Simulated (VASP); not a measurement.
CaCo2As2, 5 atoms in the cell. Symmetry: I4/mmm, No. 139, tetragonal system. The conventional cell has a = 4.011 Å, b = 4.011 Å, c = 10.264 Å, α = 90.00°, β = 90.00°, γ = 90.00°. Within 4.2 Å of Ca (site symmetry 4/mmm) lie 10 As at 3.16 to 3.75 Å and 8 Co at 3.26 Å and 4 Ca at 4.01 Å. Within 3.1 Å of Co (site symmetry -4m2) lie 4 As at 2.33 Å and 4 Co at 2.84 Å. Within 3.2 Å of As (site symmetry 4mm) lie 4 Co at 2.33 Å and 1 As at 2.77 Å and 4 Ca at 3.16 Å. 

```yaml
Program: VASP 6.6.1
Task: single point
Functional: PBE
Potentials_or_basis: VASP PAW PBE potentials, release 64 (Ca_sv, Co, As)
Cutoff: 520 eV
k_mesh: 6 × 6 × 6
Occupations: gaussian, width 0.1 eV
Spin: collinear spin, ferromagnetic start
Starting_moments: "[0.0, 0.71, 0.71, 0.0, 0.0] μB"
Dipole_correction: no
Further_INCAR_settings: ALGO = Normal; EDIFF = 1e-06; NBANDS = 31
```

Potentials or basis: VASP PAW PBE potentials, release 64 (Ca_sv, Co, As).

The run is started by

```bash
$ cat potpaw_PBE.64/Ca_sv/POTCAR potpaw_PBE.64/Co/POTCAR potpaw_PBE.64/As/POTCAR > POTCAR
$ mpirun -np 1 vasp_std > vasp.out
```

Hardware: 1 thread of AMD EPYC 9R14 (Zen 4) (shared host).

Task: Estimate the wall time of this run.

Result: Run time: 4.3 min on 1 thread of AMD EPYC 9R14 (Zen 4), on a shared host, peak memory 0.44 GiB. Counts: scf iterations 15, k points 30.
